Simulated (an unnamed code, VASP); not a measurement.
**Al2H: VASP beside the unnamed code**

```
CELL_PARAMETERS angstrom
3.30921 0.00000 0.00000
-1.65460 2.86586 0.00000
0.00000 0.00000 3.57307
ATOMIC_POSITIONS crystal
Al 0.33333 0.66667 0.50000
Al 0.66667 0.33333 0.50000
H 0.00000 0.00000 0.00000
```

Alike in both runs: task relaxation of cell and atoms; functional PBE; k mesh 6 × 6 × 6; occupations gaussian, width 0.1 eV; no spin polarisation.

```csv
,VASP,unnamed code
version,VASP 6.6.1,unnamed code
potentials or method,"VASP PAW PBE potentials, release 64 (Al, H), cutoff 600 eV","scalar-relativistic, plane waves, PAW"
valence electrons in the cell,7,7
```

The unnamed code gave:

```
gap on the k mesh at the Fermi level, each at its own relaxed structure (eV)  : none
relaxed volume (Å³/atom)                                                      : 15.79
relaxed length of the cell vector where the two differ most in proportion (Å) : 2.646
```

Question: Estimate VASP's values.

Answer: gap on the k mesh at the Fermi level, each at its own relaxed structure (eV): none; relaxed volume (Å³/atom): 15.66; relaxed length of the cell vector where the two differ most in proportion (Å): 2.637.

A gap of «none» marks a metal or a gap that the smearing closes.

The k mesh is coarse, so the values compare programs but aren't converged. Noted on VASP's run: the volume moved by over 15 %.

Time and hardware:

|  | VASP | unnamed code |
| --- | --- | --- |
| wall time | not given | 5.9 s |
| run on | 1 core | 1 thread |
| processor | Intel Xeon 8259CL | Intel Xeon 6975P-C (Granite Rapids) |
| launch command | `mpirun -np 1 vasp_std > vasp.out` | `dft run input.yaml --threads 1 --pin off --max-ram 2560MiB --backend cpu --events-out ev --progress --plain --runs-dir out` |

Each time is that of a single run on a shared host, so it is rough. The unnamed code's time covers its whole relaxation, of 15 steps. The unnamed code was a development build. These times show the scale of the cost.
